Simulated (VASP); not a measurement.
Set up this calculation in VASP 6.6.1, as the native input.

* Task: single point
* Functional: PBE
* Potentials or basis: VASP PAW PBE potentials, release 64 (Se, Mg)
* Cutoff: 600 eV
* k mesh: 4 × 4 × 2
* Occupations: gaussian, width 0.01 eV
* Spin: no spin polarisation
* Dipole correction: no
* Further INCAR settings: ALGO = Normal; EDIFF = 1e-06; NBANDS = 16

The structure of MgSe lies in POSCAR:

```
MgSe
1.0
    4.2214672133      0.0000000000      0.0000000000
   -2.1107336067      3.6558978480      0.0000000000
    0.0000000000      0.0000000000      6.8167178300
Se Mg
2 2
Direct
    0.3333333333      0.6666666667      0.3766877600
    0.6666666667      0.3333333333      0.8766877600
    0.3333333333      0.6666666667      0.9983122400
    0.6666666667      0.3333333333      0.4983122400
```

The input as run:

INCAR

```
PREC = Accurate ; ENCUT = 600
EDIFF = 1E-6 ; ISMEAR = 0
SIGMA = 0.01 ; LREAL = F
LASPH = T ; NELM = 120
ALGO = Normal ; ISIF = 2
LWAVE = F ; LCHARG = F
GGA = PE ; NBANDS = 16
GGA_COMPAT = F
```

KPOINTS

```
Automatic mesh
0
Gamma
  4 4 2
```

Potentials or basis: VASP PAW PBE potentials, release 64 (Se, Mg).

Run with:

```sh
$ cat potpaw_PBE.64/Se/POTCAR potpaw_PBE.64/Mg/POTCAR > POTCAR
$ mpirun -np 1 vasp_std > vasp.out
```

Results of the run:

```json
{"Pressure": "1.1 GPa", "Largest force": "0.011 eV/Å", "Band gap on the k mesh": "2.66 eV"}
```

Caveat: the k points lie up to 0.46 Å⁻¹ apart.

Wall time 16 s on 1 thread of AMD EPYC 7R13 Processor (Zen 3) (shared host), peak memory 0.2 GiB.
